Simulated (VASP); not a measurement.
B16As15 (a cell with a defect), 31 atoms in the cell. The cell holds a defect, 31 atoms: a = 8.330 Å, b = 8.330 Å, c = 8.330 Å, α = 109.47°, β = 109.47°, γ = 109.47°. 

* Program: VASP 6.6.1
* Task: single point
* Functional: PBE
* Potentials or basis: VASP PAW PBE potentials, release 64 (B, As)
* Cutoff: 420 eV
* k mesh: 1 × 1 × 1
* Occupations: fermi-dirac, width 0.01 eV
* Spin: no spin polarisation
* Dipole correction: no
* Charge: 3
* Further INCAR settings: LREAL = Auto; ALGO = Normal; EDIFF = 1e-06; NBANDS = 82; NELECT = 120.0

Potentials or basis: VASP PAW PBE potentials, release 64 (B, As).

Launch:

```sh
$ cat potpaw_PBE.64/B/POTCAR potpaw_PBE.64/As/POTCAR > POTCAR
$ mpirun -np 1 vasp_gam > vasp.out
```

Hardware: 1 thread of Intel Xeon 8259CL, with other jobs on the host.

Question: Estimate the wall time of this run.

Answer: It took 2.7 min on 1 thread of Intel Xeon 8259CL, with other jobs on the host, peak memory 0.39 GiB. Counts: scf iterations 14, k points 1.
